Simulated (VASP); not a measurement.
# Sn32AuC32 (a cell with a defect) in VASP: single point with PBEsol

Aim: the single point of Sn32AuC32 (a cell with a defect) with PBEsol.

All numbers are computed with VASP 6.6.1; they aren't measurements. Logs are shortened: lines on timing, memory, paths and dates and some standing lists are left out, and cuts for length are marked.

## 1. The cell of the first run

The cell holds a defect, 65 atoms: a = 10.068 Å, b = 10.068 Å, c = 10.068 Å, α = 90.00°, β = 90.00°, γ = 90.00°.

## 2. Single point, PBEsol

Input file INCAR:

```
SYSTEM = Sn32AuC32
PREC     = Accurate       ! precision mode
ENCUT    = 520            ! plane-wave cutoff, eV
EDIFF    = 1E-6           ! SCF threshold, eV
ISMEAR   = -1             ! smearing method
SIGMA    = 0.05           ! smearing width, eV
LREAL    = Auto         
LASPH    = .TRUE.         ! aspherical terms in the spheres
NELM     = 120            ! most SCF steps
ALGO     = Normal         ! electronic algorithm
ISIF     = 2              ! what is computed and relaxed
LWAVE    = .FALSE.        ! write WAVECAR
LCHARG   = .FALSE.        ! write CHGCAR
GGA      = PS             ! functional
NELECT   = 586.0        
ISYM     = -1           
NBANDS   = 332            ! bands
GGA_COMPAT= .FALSE.
```

Input file KPOINTS:

```
explicit points
1
Reciprocal
  0.25000000   0.25000000   0.25000000 1
```

Input file POSCAR:

```
Sn32AuC32
1.0
   10.0679620000      0.0000000000      0.0000000000
    0.0000000000     10.0679620000      0.0000000000
    0.0000000000      0.0000000000     10.0679620000
Sn C Au
32 32 1
Direct
    0.0000640000      0.0004700000      0.0006070000
    0.9995990000      0.0000710000      0.4990520000
    0.9999810000      0.5005010000      0.0029560000
    0.9997700000      0.5002610000      0.4971330000
    0.5000430000      0.0003970000      0.0029560000
    0.4998110000      0.0001570000      0.4971120000
    0.5006500000      0.5011310000      0.0154490000
    0.4996830000      0.5002220000      0.4828780000
    0.2494720000      0.2499740000      0.0005500000
    0.2451670000      0.2455670000      0.4951470000
    0.2466660000      0.7537290000      0.0032750000
    0.2494980000      0.7509780000      0.4995860000
    0.7533550000      0.2470150000      0.0033190000
    0.7504710000      0.2500280000      0.4996040000
    0.7509810000      0.7514560000      0.0010600000
    0.7534040000      0.7537990000      0.4965430000
    0.2490620000      0.0000500000      0.2496110000
    0.2471100000      0.0001660000      0.7497870000
    0.2471000000      0.5002010000      0.2497040000
    0.2332320000      0.5001600000      0.7497760000
    0.7505880000      0.0004780000      0.2500530000
    0.7529140000      0.0003860000      0.7500540000
    0.7529110000      0.5005090000      0.2498860000
    0.7657860000      0.5012000000      0.7508070000
    0.9995340000      0.2495290000      0.2496360000
    0.9997560000      0.2475540000      0.7497950000
    0.0000710000      0.7510340000      0.2500240000
    0.9999370000      0.7534150000      0.7500570000
    0.4998010000      0.2475520000      0.2496800000
    0.4996630000      0.2335150000      0.7498380000
    0.5000200000      0.7533820000      0.2499240000
    0.5007260000      0.7660490000      0.7507280000
    0.1247640000      0.1252620000      0.1250660000
    0.1235150000      0.1239400000      0.6244980000
    0.1241220000      0.6257530000      0.1258130000
    0.1209170000      0.6281400000      0.6222090000
    0.6253240000      0.1245110000      0.1258320000
    0.6276400000      0.1213850000      0.6221890000
    0.6280810000      0.6285930000      0.1290790000
    0.6321850000      0.6326520000      0.6208040000
    0.3725900000      0.3730240000      0.1282370000
    0.3666500000      0.3673240000      0.6169510000
    0.3745830000      0.8761450000      0.1256730000
    0.3725930000      0.8786860000      0.6226040000
    0.8756820000      0.3750550000      0.1256750000
    0.8782550000      0.3730410000      0.6226190000
    0.8754630000      0.8759010000      0.1254730000
    0.8756950000      0.8761720000      0.6245880000
    0.3745360000      0.1239460000      0.3735070000
    0.3720680000      0.1213240000      0.8777580000
    0.3720460000      0.6281980000      0.3708660000
    0.3707260000      0.6321870000      0.8819080000
    0.8749450000      0.1252850000      0.3748590000
    0.8758480000      0.1245030000      0.8752860000
    0.8758590000      0.6257260000      0.3740350000
    0.8791640000      0.6286880000      0.8782680000
    0.1234920000      0.3749330000      0.3735210000
    0.1209010000      0.3725790000      0.8776890000
    0.1248080000      0.8754670000      0.3748180000
    0.1241080000      0.8762630000      0.8753160000
    0.6276990000      0.3725800000      0.3708810000
    0.6319410000      0.3712240000      0.8821720000
    0.6252870000      0.8762450000      0.3740690000
    0.6281560000      0.8795710000      0.8782150000
    0.4971230000      0.4968900000      0.7458660000
```

Potentials or basis: VASP PAW PBE potentials, release 64 (Sn_d, C, Au).

The run is started by

```bash
$ cat potpaw_PBE.64/Sn_d/POTCAR potpaw_PBE.64/C/POTCAR potpaw_PBE.64/Au/POTCAR > POTCAR
$ mpirun -np 1 vasp_std > vasp.out
```

OUTCAR:

```text
SYSTEM = Sn32AuC32
   PREC = Accurate
   ENCUT = 520
   EDIFF = 1E-6
   ISMEAR = -1
   LREAL = Auto
   LASPH = .TRUE.
   NELM = 120
   ISIF = 2
   GGA = PS
   NELECT = 586.0
   ISYM = -1

 ion  position               nearest neighbor table
   1  0.000  0.000  0.001-  60 2.17  54 2.17  33 2.17  47 2.17  13 3.51  11 3.51  28 3.54  22 3.54
                            18 3.54  26 3.54  17 3.55  25 3.55  15 3.55  27 3.55   9 3.55  21 3.55
   2  1.000  0.000  0.499-  34 2.17  48 2.17  59 2.17  53 2.17  10 3.50  16 3.51  28 3.54  22 3.54
                            21 3.55  27 3.55  26 3.55  18 3.55  25 3.55  17 3.55  12 3.55  14 3.55
   3  1.000  0.501  0.003-  35 2.16  45 2.17  56 2.17  58 2.18  24 3.46  20 3.47  19 3.52  23 3.52
                            27 3.54  25 3.54  11 3.56  15 3.56   9 3.56  13 3.56  28 3.60  26 3.60
   4  1.000  0.500  0.497-  55 2.17  57 2.17  36 2.18  46 2.18  20 3.46  24 3.47  23 3.52  19 3.52
                            27 3.54  25 3.55  14 3.56  16 3.56  10 3.56  12 3.56  26 3.60  28 3.60
   5  0.500  0.000  0.003-  37 2.16  43 2.16  64 2.17  50 2.18  30 3.46  32 3.47  29 3.52  31 3.52
                            21 3.54  17 3.54  15 3.56  13 3.56  11 3.56   9 3.56  22 3.60  18 3.60
   6  0.500  0.000  0.497-  63 2.16  49 2.17  38 2.18  44 2.18  30 3.46  32 3.47  31 3.52  29 3.52
                            21 3.54  17 3.55  12 3.56  16 3.56  10 3.56  14 3.56  18 3.60  22 3.60
   7  0.501  0.501  0.015-  39 2.15  41 2.15  62 2.29  52 2.29  65 2.71  23 3.47  31 3.47  19 3.48
                            29 3.48  15 3.57   9 3.58  11 3.61  13 3.61
   8  0.500  0.500  0.483-  51 2.14  61 2.14  42 2.33  40 2.34  65 2.65  19 3.46  29 3.46  31 3.46
                            23 3.46  12 3.57  14 3.57  16 3.61  10 3.63
   9  0.249  0.250  0.001-  41 2.17  33 2.17  58 2.17  50 2.17   1 3.55  17 3.55  25 3.55  19 3.56
[... 65 lines left out ...]
  51  0.372  0.628  0.371-   8 2.14  12 2.17  19 2.18  31 2.18
  52  0.371  0.632  0.882-  11 2.13   7 2.29  32 2.30  65 2.31  20 2.34
  53  0.875  0.125  0.375-  14 2.17  21 2.17  25 2.17   2 2.17
  54  0.876  0.125  0.875-  22 2.16  26 2.17  13 2.17   1 2.17
  55  0.876  0.626  0.374-  23 2.16   4 2.17  16 2.17  27 2.17
  56  0.879  0.629  0.878-  24 2.14   3 2.17  15 2.17  28 2.17
  57  0.123  0.375  0.374-   4 2.17  19 2.17  10 2.17  25 2.17
  58  0.121  0.373  0.878-  20 2.14   9 2.17  26 2.17   3 2.18
  59  0.125  0.875  0.375-  12 2.17  27 2.17  17 2.17   2 2.17
  60  0.124  0.876  0.875-  28 2.16  18 2.16  11 2.17   1 2.17
  61  0.628  0.373  0.371-   8 2.14  14 2.17  29 2.18  23 2.18
  62  0.632  0.371  0.882-  13 2.13   7 2.29  24 2.30  65 2.31  30 2.34
  63  0.625  0.876  0.374-  31 2.16   6 2.16  16 2.17  21 2.17
  64  0.628  0.880  0.878-  32 2.14   5 2.17  22 2.17  15 2.17
  65  0.497  0.497  0.746-  42 2.26  40 2.30  62 2.31  52 2.31   8 2.65  30 2.65  20 2.66  24 2.71
                            32 2.71   7 2.71

IMPORTANT INFORMATION: All symmetrisations will be switched off!
NOSYMM: (Re-)initialisation of all symmetry stuff for point group C_1.

----------------------------------------------------------------------------------------

                                     Primitive cell

  volume of cell :    1020.5275

  direct lattice vectors                    reciprocal lattice vectors
    10.067962000  0.000000000  0.000000000     0.099324968  0.000000000  0.000000000
     0.000000000 10.067962000  0.000000000     0.000000000  0.099324968  0.000000000
     0.000000000  0.000000000 10.067962000     0.000000000  0.000000000  0.099324968

  length of vectors
    10.067962000 10.067962000 10.067962000     0.099324968  0.099324968  0.099324968

  position of ions in fractional coordinates (direct lattice)
     0.000064000  0.000470000  0.000607000
     0.999599000  0.000071000  0.499052000
     0.999981000  0.500501000  0.002956000
     0.999770000  0.500261000  0.497133000
     0.500043000  0.000397000  0.002956000
     0.499811000  0.000157000  0.497112000
[... 57 lines left out ...]
     0.628156000  0.879571000  0.878215000
     0.497123000  0.496890000  0.745866000

  ion indices of the primitive-cell ions
   primitive index   ion index
                 1           1
                 2           2
                 3           3
                 4           4
                 5           5
                 6           6
[... 57 lines left out ...]
                64          64
                65          65

----------------------------------------------------------------------------------------

 KPOINTS: explicit points

Read explicit list of k-points.

 Found      1 k-points:

 Following reciprocal coordinates:
            Coordinates               Weight
  0.250000  0.250000  0.250000      1.000000
   k-points           NKPTS =      1   k-points in BZ     NKDIM =      1   number of bands    NBANDS=    332
   number of dos      NEDOS =    301   number of ions     NIONS =     65
   total plane-waves  NPLWV = 512000
   dimension x,y,z NGX =    80 NGY =   80 NGZ =   80
   dimension x,y,z NGXF=   160 NGYF=  160 NGZF=  160
   ions per type =              32  32   1
   NGX,Y,Z   is equivalent  to a cutoff of  13.21, 13.21, 13.21 a.u.
   NGXF,Y,Z  is equivalent  to a cutoff of  26.42, 26.42, 26.42 a.u.
 SYSTEM =  Sn32AuC32
   PREC   = accura    normal or accurate (medium, high low for compatibility)
   ISTART =      0    job   : 0-new  1-cont  2-samecut
   ICHARG =      2    charge: 1-file 2-atom 10-const
   ISPIN  =      1    spin polarized calculation?
   LNONCOLLINEAR =      F non collinear calculations
   LSORBIT =      F    spin-orbit coupling
   LASPH  =      T    aspherical Exc in radial PAW
   ENCUT  =  520.0 eV  38.22 Ry    6.18 a.u.  18.72 18.72 18.72*2*pi/ulx,y,z
   NELM   =    120;   NELMIN=  2; NELMDL= -5     # of ELM steps
   EDIFF  = 0.1E-05   stopping-criterion for ELM
   LREAL  =      T    real-space projection
   EDIFFG = 0.1E-04   stopping-criterion for IOM
   NSW    =      0    number of steps for IOM
   IBRION =     -1    ionic relax: 0-MD 1-quasi-New 2-CG
   NFREE  =      0    steps in history (QN), initial steepest desc. (CG)
   ISIF   =      2    stress and relaxation
   ISYM   =     -1    0-nonsym 1-usesym 2-fastsym
   POTIM  = 0.5000    time-step for ionic-motion
   TEBEG  =    0.0;   TEEND  =   0.0 temperature during run
   PSTRESS=    0.0 pullay stress
   NELECT =     586.0000    total number of electrons
   NUPDOWN=      -1.0000    fix difference up-down
   EMIN   =  10.00;   EMAX   =-10.00  energy-range for DOS
   EFERMI =   0.00;   METHOD = LEGACY
   ISMEAR =    -1;   SIGMA  =   0.05  broadening in eV -4-tet -1-fermi 0-gaus
   EFERMI_NEDOS =   21; number of points for ismear=-14 and -15
   IALGO  =     38    algorithm
   IMIX   =      4    mixing-type and parameters
     AMIX     =   0.40;   BMIX     =  1.00
     AMIX_MAG =   1.60;   BMIX_MAG =  1.00
  volume/ion in A,a.u.               =      15.70       105.95
  Fermi-wavevector in a.u.,A,eV,Ry     =   1.360711  2.571370 25.191644  1.851534
  Thomas-Fermi vector in A             =   2.487349
   LORBIT       =      0    0 simple, 1 ext, 2 COOP (PROOUT), +10 PAW based schemes
   GGA     = PS    functional components
   LHFCALC =     F    Hartree Fock is set to
   AEXX    =    0.0000 exact exchange contribution
   IVDW    =     0    specifies the selected vdW correction
   LEPSILON=     F    determine dielectric tensor
   LRPA    =     F    only Hartree local field effects (RPA)
 non-spin polarized calculation
  energy-cutoff  :      520.00
  volume of cell :     1020.53
 maximum number of plane-waves:     27460
 NGX is ok and might be reduce to    80

 number of electron     586.0000121 magnetization

 Free energy of the ion-electron system (eV)
  ---------------------------------------------------
  ext. energy  EPLUGINS =         0.00000000
  ---------------------------------------------------
  free energy    TOTEN  =      -402.77965636 eV

  energy without entropy =     -402.77965625  energy(sigma->0) =     -402.77965630

 E-fermi :   8.9591     XC(G=0): -11.1422

 val. band max:        8.0620221614   @ k =   0.2500   0.2500   0.2500
 cond. band min:       9.8240533154   @ k =   0.2500   0.2500   0.2500
 fundamental gap:      1.7620311539
 Fermi energy:         8.9590849595

 k-point     1 :       0.2500    0.2500    0.2500
  band No.  band energies     occupation
      1     -13.0077      2.00000
      2     -13.0050      2.00000
      3     -12.9987      2.00000
      4     -12.9827      2.00000
      5     -12.9669      2.00000
      6     -12.9659      2.00000
[... 297 lines left out ...]
    304      10.9977      0.00000
    305      11.0540      0.00000
 [bands above 305 left out]

------------------------ aborting loop because EDIFF is reached ----------------------------------------

  FORCE on cell =-STRESS in cart. coord.  units (eV):
  Direction    XX          YY          ZZ          XY          YZ          ZX
  --------------------------------------------------------------------------------------
  -------------------------------------------------------------------------------------
  Total        4.7549330      4.7859770      4.7692394     -3.0027058     -3.0857773     -3.0298114
  in kB        7.4650080      7.5137456      7.4874684     -4.7140986     -4.8445167     -4.7566531
  external PRESSURE =       7.4887407 kB  Pullay stress =       0.0000000 kB

 VOLUME and BASIS-vectors are now :
 -----------------------------------------------------------------------------
  energy-cutoff  :      520.00
  volume of cell :     1020.53
      direct lattice vectors                 reciprocal lattice vectors
    10.067962000  0.000000000  0.000000000     0.099324968  0.000000000  0.000000000
     0.000000000 10.067962000  0.000000000     0.000000000  0.099324968  0.000000000
     0.000000000  0.000000000 10.067962000     0.000000000  0.000000000  0.099324968

 POSITION                                       TOTAL-FORCE (eV/Angst)
 -----------------------------------------------------------------------------------
      0.00064      0.00473      0.00611         0.001506      0.001423     -0.003226
     10.06392      0.00071      5.02444         0.002037      0.004138      0.007249
     10.06777      5.03903      0.02976         0.001133     -0.005316     -0.005492
     10.06565      5.03661      5.00512        -0.002610     -0.003874      0.003868
      5.03441      0.00400      0.02976         0.000353     -0.003522     -0.003567
      5.03208      0.00158      5.00490        -0.000432     -0.000534      0.007291
[... 57 lines left out ...]
      6.32425      8.85549      8.84184        -0.004491     -0.006744     -0.005305
      5.00502      5.00267      7.50935        -0.019872     -0.012574     -0.009038
 -----------------------------------------------------------------------------------
    total drift:                                0.045647      0.001486      0.058140

  FREE ENERGIE OF THE ION-ELECTRON SYSTEM (eV)
  ---------------------------------------------------
  free  energy   TOTEN  =      -402.7796563627 eV

  energy  without entropy=     -402.7796562458  energy(sigma->0) =     -402.77965630
```

Run time: 17 min. Hardware: 1 thread of Intel Xeon Platinum 8488C (Sapphire Rapids), shared host; peak memory 1.1 GiB.

Results:

* Free energy: -402.7797 eV
* Largest force: 0.025 eV/Å

Forces in eV/Å, atoms in the order of the input:
```
Sn   0.002  0.001 -0.003
Sn   0.002  0.004  0.007
Sn   0.001 -0.005 -0.005
Sn  -0.003 -0.004  0.004
Sn   0.000 -0.004 -0.004
Sn   0.000 -0.001  0.007
Sn   0.002 -0.006  0.013
Sn   0.001  0.006 -0.020
Sn   0.000 -0.006 -0.002
Sn   0.006  0.019  0.003
Sn   0.008 -0.004 -0.006
Sn  -0.002 -0.004 -0.005
Sn  -0.007  0.012 -0.006
Sn  -0.006 -0.004  0.000
Sn   0.003  0.008  0.002
Sn  -0.008 -0.004  0.007
Sn   0.004  0.002  0.001
Sn   0.004 -0.002  0.000
Sn   0.002  0.000  0.000
Sn  -0.021  0.005  0.002
Sn  -0.004  0.001  0.002
Sn  -0.005 -0.005 -0.001
Sn  -0.004 -0.003  0.005
Sn   0.014 -0.008  0.002
Sn   0.004  0.001  0.003
Sn   0.002 -0.004  0.001
Sn  -0.001 -0.002 -0.001
Sn  -0.002  0.005 -0.001
Sn   0.002 -0.003  0.004
Sn   0.007 -0.016  0.005
Sn   0.000  0.006 -0.006
Sn  -0.005  0.010 -0.002
C   -0.006  0.005 -0.001
C    0.004  0.002 -0.003
C   -0.002  0.001 -0.001
C    0.007 -0.007  0.005
C    0.002 -0.002  0.001
C   -0.005  0.001  0.002
C   -0.005 -0.007 -0.007
C    0.007  0.013  0.000
C    0.000  0.003  0.001
C   -0.007 -0.009 -0.008
C   -0.002 -0.003  0.000
C    0.001 -0.001  0.001
C    0.002  0.000  0.002
C    0.003  0.003  0.000
C    0.003  0.006  0.004
C   -0.001 -0.002 -0.002
C   -0.003  0.003  0.004
C    0.005  0.004 -0.006
C    0.005 -0.004  0.006
C    0.009  0.016  0.007
C   -0.002  0.005 -0.004
C    0.003 -0.002  0.004
C   -0.003 -0.001  0.000
C   -0.006 -0.007 -0.007
C    0.009  0.000  0.006
C    0.004  0.003 -0.003
C   -0.003  0.001 -0.002
C    0.000 -0.003  0.000
C   -0.005  0.002  0.002
C    0.008  0.004  0.006
C    0.003 -0.001  0.000
C   -0.004 -0.007 -0.005
Au  -0.020 -0.013 -0.009
```

Caveat: the cell carries a net charge on a neutralising background, which shifts energy and pressure; the cell is charged against a uniform background, so pressure and absolute levels hang on convention; the PAW data sets were made with another functional, which shifts forces and pressure a little; spin-orbit coupling is left out, which moves the levels of the heavy elements.
